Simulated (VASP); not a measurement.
# Sc6TeO12 (R-3) in VASP: single point with PBE

Aim: the single point of Sc6TeO12 with PBE.

Everything below comes from runs of VASP 6.6.1. Logs are shortened: lines on timing, memory, paths and dates and some standing lists are left out, and cuts for length are marked.

## Step 1: The cell of the first run

Symmetry: R-3, No. 148, trigonal system. The conventional cell has a = 9.327 Å, b = 9.327 Å, c = 8.807 Å, α = 90.00°, β = 90.00°, γ = 120.00°. Sc (site symmetry 1) has 7 O at 2.05 to 2.70 Å within 2.8 Å. Within 2.6 Å of Te (site symmetry -3) lie 6 O at 1.95 Å. O (site symmetry 1) has 1 Te at 1.95 Å and 3 Sc at 2.20 to 2.70 Å and 9 O at 2.66 to 3.06 Å within 3.1 Å. O (site symmetry 1) has 4 Sc at 2.05 to 2.16 Å and 4 O at 2.66 to 2.69 Å within 2.7 Å.

## Step 2: Single point, PBE

File INCAR:

```
PREC     = Accurate       # precision mode
ENCUT    = 520            # plane-wave cutoff, eV
EDIFF    = 1E-6           # SCF threshold, eV
ISMEAR   = 0              # smearing method
SIGMA    = 0.02           # smearing width, eV
LREAL    = Auto         
LASPH    = T              # aspherical terms in the spheres
NELM     = 100            # most SCF steps
ALGO     = Normal         # electronic algorithm
ISIF     = 2              # what is computed and relaxed
LWAVE    = F              # write WAVECAR
LCHARG   = T              # write CHGCAR
GGA      = PE             # functional
LELF     = T              # ELF
LVHAR    = T            
NBANDS   = 87             # bands
```

File KPOINTS:

```
Automatic mesh
0
Gamma
  6 6 6
```

File POSCAR:

```
Sc6TeO12
1.0
    4.6636161354      2.6925400329      2.9357496921
   -4.6636161354      2.6925400329      2.9357496921
    0.0000000000     -5.3850800607      2.9357496967
Sc Te O
6 1 12
Direct
    0.3911824515      0.8541474310      0.6723756885
    0.3276243115      0.6088175485      0.1458525690
    0.1458525690      0.3276243115      0.6088175485
    0.8541474310      0.6723756885      0.3911824515
    0.6723756885      0.3911824515      0.8541474310
    0.6088175485      0.1458525690      0.3276243115
    1.0000000000      0.0000000000      0.0000000000
    0.0433845271      0.9078609489      0.6931785694
    0.3068214306      0.9566154729      0.0921390511
    0.1779813983      0.5887881834      0.4204799098
    0.5795200902      0.8220186017      0.4112118166
    0.0921390511      0.3068214306      0.9566154729
    0.4112118166      0.5795200902      0.8220186017
    0.5887881834      0.4204799098      0.1779813983
    0.9078609489      0.6931785694      0.0433845271
    0.4204799098      0.1779813983      0.5887881834
    0.8220186017      0.4112118166      0.5795200902
    0.6931785694      0.0433845271      0.9078609489
    0.9566154729      0.0921390511      0.3068214306
```

Potentials or basis: VASP PAW PBE potentials, release 64 (Sc_sv, Te, O).

Run with:

```bash
> cat potpaw_PBE.64/Sc_sv/POTCAR potpaw_PBE.64/Te/POTCAR potpaw_PBE.64/O/POTCAR > POTCAR
> mpirun -np 1 vasp_std > vasp.out
```

OUTCAR:

```text
PREC = Accurate
   ENCUT = 520
   EDIFF = 1E-6
   ISMEAR = 0
   LREAL = Auto
   LASPH = T
   NELM = 100
   ISIF = 2
   GGA = PE

 ion  position               nearest neighbor table
   1  0.391  0.854  0.672-  13 2.05  16 2.12  11 2.12  10 2.16  18 2.20   8 2.23   2 3.28   3 3.28
                             6 3.28   4 3.40   5 3.40   7 3.49
   2  0.328  0.609  0.146-  10 2.05  13 2.12  14 2.12  11 2.16  12 2.20   9 2.23   1 3.28   4 3.28
                             5 3.28   3 3.40   6 3.40   7 3.49
   3  0.146  0.328  0.609-  16 2.05  17 2.12  10 2.12  13 2.16  19 2.20  12 2.23   5 3.28   1 3.28
                             4 3.28   2 3.40   6 3.40   7 3.49
   4  0.854  0.672  0.391-  11 2.05  10 2.12  17 2.12  14 2.16   8 2.20  15 2.23   2 3.28   6 3.28
                             3 3.28   5 3.40   1 3.40   7 3.49
   5  0.672  0.391  0.854-  17 2.05  14 2.12  13 2.12  16 2.16  15 2.20  18 2.23   6 3.28   3 3.28
                             2 3.28   4 3.40   1 3.40   7 3.49
   6  0.609  0.146  0.328-  14 2.05  11 2.12  16 2.12  17 2.16   9 2.20  19 2.23   5 3.28   4 3.28
                             1 3.28   3 3.40   2 3.40   7 3.49
   7  0.000  0.000  0.000-   9 1.95  18 1.95   8 1.95  19 1.95  12 1.95  15 1.95   2 3.49   5 3.49
                             1 3.49   6 3.49   3 3.49   4 3.49
   8  0.043  0.908  0.693-   7 1.95   4 2.20   1 2.23
   9  0.307  0.957  0.092-   7 1.95   6 2.20   2 2.23
  10  0.178  0.589  0.420-   2 2.05   4 2.12   3 2.12   1 2.16
  11  0.580  0.822  0.411-   4 2.05   6 2.12   1 2.12   2 2.16
  12  0.092  0.307  0.957-   7 1.95   2 2.20   3 2.23
  13  0.411  0.580  0.822-   1 2.05   2 2.12   5 2.12   3 2.16
  14  0.589  0.420  0.178-   6 2.05   5 2.12   2 2.12   4 2.16
  15  0.908  0.693  0.043-   7 1.95   5 2.20   4 2.23
  16  0.420  0.178  0.589-   3 2.05   1 2.12   6 2.12   5 2.16
  17  0.822  0.411  0.580-   5 2.05   3 2.12   4 2.12   6 2.16
  18  0.693  0.043  0.908-   7 1.95   1 2.20   5 2.23
  19  0.957  0.092  0.307-   7 1.95   3 2.20   6 2.23

  LATTYP: Found a trigonal (rhomboedric) cell.
 ALAT       =     6.1333280967
 COS(alpha) =    -0.1563337274

  Lattice vectors:

 A1 = (   4.6636161354,   2.6925400329,   2.9357496921)
 A2 = (  -4.6636161354,   2.6925400329,   2.9357496921)
 A3 = (   0.0000000000,  -5.3850800607,   2.9357496967)

Analysis of symmetry for initial positions (statically):
=====================================================================
 Subroutine PRICEL returns:
 Original cell was already a primitive cell.

 Routine SETGRP: Setting up the symmetry group for a
 trigonal (rhombohedral) supercell.

 Subroutine GETGRP returns: Found  6 space group operations
 (whereof  6 operations were pure point group operations)
 out of a pool of 12 trial point group operations.

The static configuration has the point symmetry S_6 .

Analysis of symmetry for dynamics (positions and initial velocities):
=====================================================================
 Subroutine PRICEL returns:
 Original cell was already a primitive cell.

 Routine SETGRP: Setting up the symmetry group for a
 trigonal (rhombohedral) supercell.

 Subroutine GETGRP returns: Found  6 space group operations
 (whereof  6 operations were pure point group operations)
 out of a pool of 12 trial point group operations.

The dynamic configuration has the point symmetry S_6 .

 Subroutine INISYM returns: Found  6 space group operations
 (whereof  6 operations are pure point group operations),
 and found     1 'primitive' translations

----------------------------------------------------------------------------------------

                                     Primitive cell

  volume of cell :     221.1848

  direct lattice vectors                    reciprocal lattice vectors
     4.663616135  2.692540033  2.935749692     0.107212941  0.061899420  0.113542832
    -4.663616135  2.692540033  2.935749692    -0.107212941  0.061899420  0.113542832
     0.000000000 -5.385080061  2.935749697     0.000000000 -0.123798840  0.113542832

  length of vectors
     6.133328097  6.133328097  6.133328097     0.167982521  0.167982521  0.167982521

  position of ions in fractional coordinates (direct lattice)
     0.391182452  0.854147431  0.672375688
     0.327624312  0.608817548  0.145852569
     0.145852569  0.327624312  0.608817548
     0.854147431  0.672375688  0.391182452
     0.672375688  0.391182452  0.854147431
     0.608817548  0.145852569  0.327624312
[... 11 lines left out ...]
     0.693178569  0.043384527  0.907860949
     0.956615473  0.092139051  0.306821431

  ion indices of the primitive-cell ions
   primitive index   ion index
                 1           1
                 2           2
                 3           3
                 4           4
                 5           5
                 6           6
[... 11 lines left out ...]
                18          18
                19          19

----------------------------------------------------------------------------------------

 KPOINTS: Automatic mesh

Automatic generation of k-mesh.
 Grid dimensions read from file:
 generate k-points for:    6    6    6

 Generating k-lattice:

  Cartesian coordinates                     Fractional coordinates (reciprocal lattice)
     0.017868823  0.010316570  0.018923805     0.166666667 -0.000000000  0.000000000
    -0.017868823  0.010316570  0.018923805    -0.000000000  0.166666667  0.000000000
     0.000000000 -0.020633140  0.018923805     0.000000000  0.000000000  0.166666667

  Length of vectors
     0.027997087  0.027997087  0.027997087

  Shift w.r.t. Gamma in fractional coordinates (k-lattice)
     0.000000000  0.000000000  0.000000000

 Subroutine IBZKPT returns following result:
 ===========================================

 Found     40 irreducible k-points:

 Following reciprocal coordinates:
            Coordinates               Weight
  0.000000  0.000000  0.000000      1.000000
  0.166667 -0.000000 -0.000000      6.000000
  0.333333 -0.000000 -0.000000      6.000000
  0.500000 -0.000000 -0.000000      3.000000
  0.166667  0.166667 -0.000000      6.000000
  0.333333  0.166667 -0.000000      6.000000
[... 16 lines left out ...]
  0.333333  0.333333  0.166667      6.000000
  0.500000  0.333333  0.166667      6.000000
 [... further k-points ...]
   k-points           NKPTS =     40   k-points in BZ     NKDIM =     40   number of bands    NBANDS=     87
   number of dos      NEDOS =    301   number of ions     NIONS =     19
   total plane-waves  NPLWV = 110592
   dimension x,y,z NGX =    48 NGY =   48 NGZ =   48
   dimension x,y,z NGXF=    96 NGYF=   96 NGZF=   96
   ions per type =               6   1  12
   NGX,Y,Z   is equivalent  to a cutoff of  13.01, 13.01, 13.01 a.u.
   NGXF,Y,Z  is equivalent  to a cutoff of  26.02, 26.02, 26.02 a.u.
 SYSTEM =  unknown system
   PREC   = accura    normal or accurate (medium, high low for compatibility)
   ISTART =      0    job   : 0-new  1-cont  2-samecut
   ICHARG =      2    charge: 1-file 2-atom 10-const
   ISPIN  =      1    spin polarized calculation?
   LNONCOLLINEAR =      F non collinear calculations
   LSORBIT =      F    spin-orbit coupling
   LASPH  =      T    aspherical Exc in radial PAW
   ENCUT  =  520.0 eV  38.22 Ry    6.18 a.u.  11.40 11.40 11.40*2*pi/ulx,y,z
   NELM   =    100;   NELMIN=  2; NELMDL= -5     # of ELM steps
   EDIFF  = 0.1E-05   stopping-criterion for ELM
   LREAL  =      T    real-space projection
   EDIFFG = 0.1E-04   stopping-criterion for IOM
   NSW    =      0    number of steps for IOM
[... 5 lines left out ...]
   TEBEG  =    0.0;   TEEND  =   0.0 temperature during run
   PSTRESS=    0.0 pullay stress
   NELECT =     144.0000    total number of electrons
   NUPDOWN=      -1.0000    fix difference up-down
   EMIN   =  10.00;   EMAX   =-10.00  energy-range for DOS
   EFERMI =   0.00;   METHOD = LEGACY
   ISMEAR =     0;   SIGMA  =   0.02  broadening in eV -4-tet -1-fermi 0-gaus
   EFERMI_NEDOS =   21; number of points for ismear=-14 and -15
   IALGO  =     38    algorithm
   IMIX   =      4    mixing-type and parameters
     AMIX     =   0.40;   BMIX     =  1.00
     AMIX_MAG =   1.60;   BMIX_MAG =  1.00
  volume/ion in A,a.u.               =      11.64        78.56
  Fermi-wavevector in a.u.,A,eV,Ry     =   1.418874  2.681284 27.391306  2.013204
  Thomas-Fermi vector in A             =   2.539954
   LORBIT       =      0    0 simple, 1 ext, 2 COOP (PROOUT), +10 PAW based schemes
   GGA     = PE    functional components
   LHFCALC =     F    Hartree Fock is set to
   AEXX    =    0.0000 exact exchange contribution
   IVDW    =     0    specifies the selected vdW correction
   LEPSILON=     F    determine dielectric tensor
   LRPA    =     F    only Hartree local field effects (RPA)
 non-spin polarized calculation
 Gauss-broadening in eV      SIGMA  =   0.02
  energy-cutoff  :      520.00
  volume of cell :      221.18
 maximum number of plane-waves:      5980
 NGX is ok and might be reduce to    48
   NGX = 23   NGY = 23   NGZ = 23

 number of electron     144.0000010 magnetization

 Free energy of the ion-electron system (eV)
  ---------------------------------------------------
  ext. energy  EPLUGINS =         0.00000000
  ---------------------------------------------------
  free energy    TOTEN  =      -158.06702186 eV

  energy without entropy =     -158.06702186  energy(sigma->0) =     -158.06702186

 E-fermi :   3.5039     XC(G=0): -11.0166

 val. band max:        3.2665943251   @ k =   0.0000   0.0000   0.0000
 cond. band min:       6.5769327485   @ k =   0.0000   0.0000   0.0000
 fundamental gap:      3.3103384234
 Fermi energy:         3.5038636028

 k-point     1 :       0.0000    0.0000    0.0000
  band No.  band energies     occupation
      1     -44.0302      2.00000
      2     -43.9921      2.00000
      3     -43.9921      2.00000
      4     -43.9872      2.00000
      5     -43.9872      2.00000
      6     -43.9812      2.00000
[... 2077 lines left out ...]
     83       8.7618      0.00000
     84       8.8318      0.00000

 [... further k-points ...]

 [bands above 84 left out]

------------------------ aborting loop because EDIFF is reached ----------------------------------------

  FORCE on cell =-STRESS in cart. coord.  units (eV):
  Direction    XX          YY          ZZ          XY          YZ          ZX
  --------------------------------------------------------------------------------------
  -------------------------------------------------------------------------------------
  Total        1.1114831      1.1114831      1.0458314      0.0000003     -0.0000000      0.0000000
  in kB        8.0511550      8.0511550      7.5755998      0.0000021     -0.0000000      0.0000000
  external PRESSURE =       7.8926366 kB  Pullay stress =       0.0000000 kB

 VOLUME and BASIS-vectors are now :
 -----------------------------------------------------------------------------
  energy-cutoff  :      520.00
  volume of cell :      221.18
      direct lattice vectors                 reciprocal lattice vectors
     4.663616135  2.692540033  2.935749692     0.107212941  0.061899420  0.113542832
    -4.663616135  2.692540033  2.935749692    -0.107212941  0.061899420  0.113542832
     0.000000000 -5.385080061  2.935749697     0.000000000 -0.123798840  0.113542832

 POSITION                                       TOTAL-FORCE (eV/Angst)
 -----------------------------------------------------------------------------------
     -2.15909     -0.26770      5.62990        -0.019615     -0.019749      0.020711
     -1.31138      1.73598      3.17735        -0.026911      0.007112     -0.020711
     -0.84771     -2.00368      3.17735         0.007296     -0.026862     -0.020711
      0.84771      2.00368      5.62990        -0.007296      0.026862      0.020711
      1.31138     -1.73598      5.62990         0.026911     -0.007112      0.020711
      2.15909      0.26770      3.17735         0.019615      0.019749     -0.020711
[... 11 lines left out ...]
      3.03039     -2.90568      4.82762         0.034287     -0.009806      0.021071
      4.03159      1.17156      3.97963         0.025636      0.024790     -0.021071
 -----------------------------------------------------------------------------------
    total drift:                                0.000000      0.000000     -0.000000

  FREE ENERGIE OF THE ION-ELECTRON SYSTEM (eV)
  ---------------------------------------------------
  free  energy   TOTEN  =      -158.0670218553 eV

  energy  without entropy=     -158.0670218553  energy(sigma->0) =     -158.06702186
```

It took 29 min on 1 thread of Intel Xeon (Emerald Rapids), shared host; peak memory 0.62 GiB.

What came out:

- Free energy: -158.0670 eV
- Pressure: 0.8 GPa
- Largest force: 0.041 eV/Å
- Band gap on the k mesh: 3.31 eV

Forces on the atoms (eV/Å):
```
Sc  -0.020 -0.020  0.021
Sc  -0.027  0.007 -0.021
Sc   0.007 -0.027 -0.021
Sc  -0.007  0.027  0.021
Sc   0.027 -0.007  0.021
Sc   0.020  0.020 -0.021
Te   0.000  0.000  0.000
O   -0.026 -0.025  0.021
O   -0.034  0.010 -0.021
O    0.010 -0.014 -0.001
O   -0.007 -0.016  0.001
O    0.009 -0.035 -0.021
O    0.017  0.002  0.001
O   -0.017 -0.002 -0.001
O   -0.009  0.035  0.021
O    0.007  0.016 -0.001
O   -0.010  0.014  0.001
O    0.034 -0.010  0.021
O    0.026  0.025 -0.021
```

Caveat: spin-orbit coupling is left out, which moves the levels of the heavy elements. A k mesh can miss the band edges.
